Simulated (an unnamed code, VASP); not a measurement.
Two plane-wave programs on TaN

File INCAR:

```
PREC = Accurate ; ENCUT = 600
EDIFF = 1E-6 ; ISMEAR = 0
SIGMA = 0.15 ; LREAL = F
LASPH = T ; NELM = 120
ALGO = Normal ; ISIF = 2
LWAVE = F ; LCHARG = F
GGA = PE ; NBANDS = 15
GGA_COMPAT = F
```

The input KPOINTS:

```
Automatic mesh
0
Gamma
  24 24 24
```

The input POSCAR:

```
TaN
1.0
    0.0000000000      2.2086347780      2.2086347780
    2.2086347780      0.0000000000      2.2086347780
    2.2086347780      2.2086347780      0.0000000000
Ta N
1 1
Direct
    0.4982294217      0.4982294217      0.4982294217
    0.0228730205      0.0228730205      0.0228730205
```

Input for the unnamed code:

```yaml
crystal:
  lattice:
    - [0.0, 2.208634778, 2.208634778]
    - [2.208634778, 0.0, 2.208634778]
    - [2.208634778, 2.208634778, 0.0]
  atoms:
    - { symbol: Ta, position: [0.4982294217, 0.4982294217, 0.4982294217] }
    - { symbol: "N", position: [0.0228730205, 0.0228730205, 0.0228730205] }
basis:
  ecutwfc: 420
kpoints:
  mp_grid: { grid: [24, 24, 24] }
hamiltonian:
  xc: pbe
scf:
  occupations: { method: gaussian, width: 0.15 }
output:
  forces: true
  stress: true
  eigenvalues: true
```

Change from the starting cell: mode 4 (383.7 1/cm) frozen in, largest displacement +0.175 Å.

Alike in both runs: task single point; functional PBE; k mesh 24 × 24 × 24; occupations gaussian, width 0.15 eV; no spin polarisation.

|  | VASP | unnamed code |
| --- | --- | --- |
| version | VASP 6.6.1 | unnamed code |
| potentials or method | VASP PAW PBE potentials, release 64 (Ta_pv, N) | scalar-relativistic, plane waves, PAW |
| plane-wave cutoff (eV) | 600 | 420 |
| valence electrons in the cell | 16 | 18 |

```csv
,VASP,unnamed code,unnamed code less VASP
gap on the k mesh at the Fermi level (eV),none,none,-
pressure (GPa),6.3,5.6,-0.71
"traceless stress, the component that is largest in VASP (GPa)",-1.52,-1.51,+0.016
rms of the force components (eV/Å),0.904,0.898,-0.0055
```

Atom by atom the forces differ by 0.006 eV/Å (rms over components). A gap of «none» marks a metal or a gap that the smearing closes. The functional is the same, so the differences come from potentials, cutoffs and numerics. VASP's potentials hold 16 valence electrons a cell and the unnamed code's 18, so a difference there can come from the potentials and not from the codes.

Neither program's run includes spin-orbit coupling.

Run times:

- unnamed code: 21 s of wall time on 2 threads of an Intel Xeon Platinum 8259CL (Skylake/Cascade Lake), started by `dft run input.yaml --threads 2 --pin off --max-ram 5120MiB --backend cpu --events-out ev --progress --plain --runs-dir out`.

Each run was timed once on a host shared with other jobs, which can slow it. A time includes anything else that the run computed. The unnamed code was a development build.
